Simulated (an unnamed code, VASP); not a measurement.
**KRbF2: VASP beside the unnamed code**

```xyz
4
Lattice="1.9918 1.1500 6.5208 -1.9918 1.1500 6.5208 0.0000 -2.2999 6.5208" Properties=species:S:1:pos:R:3 pbc="T T T"
K     1.9918    1.1500    6.5208
Rb    0.0000    0.0000    9.7812
F     0.0000    0.0000    4.9751
F     0.0000    0.0000   14.5873
```

Alike in both runs: task single point; functional PBE; k mesh 6 × 6 × 6; no spin polarisation.

|  | VASP | unnamed code |
| --- | --- | --- |
| version | VASP 6.6.1 | unnamed code |
| potentials or method | VASP PAW PBE potentials, release 64 (K_sv, Rb_sv, F) | plane waves, PAW |
| plane-wave cutoff (eV) | 520 | 420 |
| occupations | gaussian, width 0.01 eV | fixed |
| valence electrons in the cell | 32 | 32 |

The unnamed code gave:

| Quantity | Value |
| --- | --- |
| gap on the k mesh at the Fermi level (eV) | 5.58 |
| pressure (GPa) | -0.7 |
| rms of the force components (eV/Å) | 0.005 |

Which values does VASP return?

gap on the k mesh at the Fermi level (eV): 5.57; pressure (GPa): -0.7; rms of the force components (eV/Å): 0.006.

Atom by atom the forces differ by 0.001 eV/Å (rms over components).

How long it took:

- unnamed code: 1.8 s of wall time on 2 threads of an Arm Neoverse V1, started by `dft run input.yaml --threads 2 --pin off --max-ram 2764MiB --backend cpu --events-out ev --progress --plain --runs-dir out`.

Each time is that of a single run on a shared host, so it is rough. A time includes anything else that the run computed. The unnamed code was a development build. These times show the scale of the cost.
